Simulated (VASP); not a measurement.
Set up this calculation in VASP 6.6.1, as the native input.

- Task: single point
- Functional: PBE
- Potentials or basis: VASP PAW PBE potentials, release 64 (Ti_sv, Mg, O)
- Cutoff: 520 eV
- k mesh: 1 × 1 × 1
- Occupations: fermi-dirac, width 0.01 eV
- Spin: no spin polarisation
- Dipole correction: no
- Further INCAR settings: ALGO = Normal; EDIFF = 1e-06; NBANDS = 105

The structure of MgTi7O15 (a cell with a defect) lies in POSCAR:

```
MgTi7O15
1.0
    4.6435389800      4.6435389800      0.0000000000
   -4.6435389800      4.6435389800      0.0000000000
    0.0000000000      0.0000000000      5.9273749100
Ti Mg O
7 1 15
Direct
   -0.0488711306      0.5002529342     -0.0409643398
    0.4908380246      0.0922349316     -0.0825297889
   -0.0063989987      0.0270128022      0.2038717001
    0.0391341606      0.4732437930      0.4691953929
    0.4846844206     -0.0114044483      0.4467878344
   -0.0046128610     -0.0516293717      0.7109982183
    0.4663867385      0.5394301654      0.7398943152
    0.5480483767      0.4417542329      0.3170916348
    0.2384436751      0.4350060393      0.2914902510
    0.6848923878      0.0731852368      0.2507617660
    0.0012644451      0.2055114653     -0.0195685277
   -0.0222278741      0.8015324122      0.0268955486
    0.5183409702      0.5250901329      0.0174935788
    0.3000140638      0.0213774452      0.2261415922
    0.8368176765      0.4769860896      0.2580973910
    0.1843239615      0.5316719663      0.7757150627
    0.6939545493     -0.0276674753      0.7841864351
    0.0068733137      0.1732761378      0.5326713845
    0.5121642158      0.7151161031      0.4819703568
    0.0083079953      0.7832996591      0.4794869640
    0.4811183904      0.2694959610      0.6246417776
    0.2979996520     -0.0471097585      0.7770090588
    0.7891225886      0.4997187511      0.7261740763
```

The input as run:

INCAR

```
PREC = Accurate ; ENCUT = 520
EDIFF = 1E-6 ; ISMEAR = -1
SIGMA = 0.01 ; LREAL = F
LASPH = T ; NELM = 120
ALGO = Normal ; ISIF = 2
LWAVE = F ; LCHARG = T
GGA = PE ; LELF = T
LVHAR = T ; NBANDS = 105
GGA_COMPAT = F
```

KPOINTS

```
regular mesh
0
Gamma
  1 1 1
```

Potentials or basis: VASP PAW PBE potentials, release 64 (Ti_sv, Mg, O).

The run is started by

```bash
$ cat potpaw_PBE.64/Ti_sv/POTCAR potpaw_PBE.64/Mg/POTCAR potpaw_PBE.64/O/POTCAR > POTCAR
$ mpirun -np 1 vasp_gam > vasp.out
```

Results of the run:

| Quantity | Value |
| --- | --- |
| Pressure | 6.9 GPa |
| Largest force | 0.208 eV/Å |

Caveat: the k points lie up to 1.06 Å⁻¹ apart, too coarse for converged energies, forces and pressures.

Run time: 88 s on 1 thread of Intel Xeon 8481C (shared host), peak memory 0.32 GiB.
